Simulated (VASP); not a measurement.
Here is a VASP 6.6.1 calculation.

File INCAR:

```
SYSTEM = Ni
ALGO = Normal ; EDIFF = 1E-6
EDIFFG = -0.01 ; ENCUT = 600
GGA = PE ; IBRION = 2
ISIF = 3 ; ISMEAR = 0
LASPH = .True. ; LCHARG = .False.
LREAL = .False. ; LWAVE = .False.
NELM = 60 ; NSW = 100
PREC = Accurate ; SIGMA = 0.1
```

KPOINTS

```
k-points
0
Gamma
  26 26 26
  0 0 0
```

The input POSCAR:

```
Ni
1.0
    0.0000000000      1.7556472368      1.7556472368
    1.7556472368      0.0000000000      1.7556472368
    1.7556472368      1.7556472368      0.0000000000
Ni
1
Direct
    0.5000000000      0.5000000000      0.5000000000
```

Potentials or basis: VASP PAW PBE potentials, release 64 (Ni).

Command:

```sh
$ cat potpaw_PBE.64/Ni/POTCAR > POTCAR
$ mpirun -np 1 vasp_std > vasp.out
```

Task: What does it give for the band gap on the k mesh?

Result: Zero (band 5 reaches 9.44 eV, above the bottom of band 6 at 8.46 eV).

Final structure:
```
Ni
1.0
     0.00000    1.75565    1.75565
     1.75565    0.00000    1.75565
     1.75565    1.75565    0.00000
Ni
1
Direct
  0.50000 0.50000 0.50000
```

Caveat: the relaxation stopped at its first step, so nothing moved; the run has no spin polarisation. Spin polarisation is off, so any magnetic state and its effect on volume and gap are missing.

Run time: the PBE cell relaxation behind this took 90 s on one MPI rank of AMD EPYC 7R13. The host was shared with other jobs, which can slow a run.
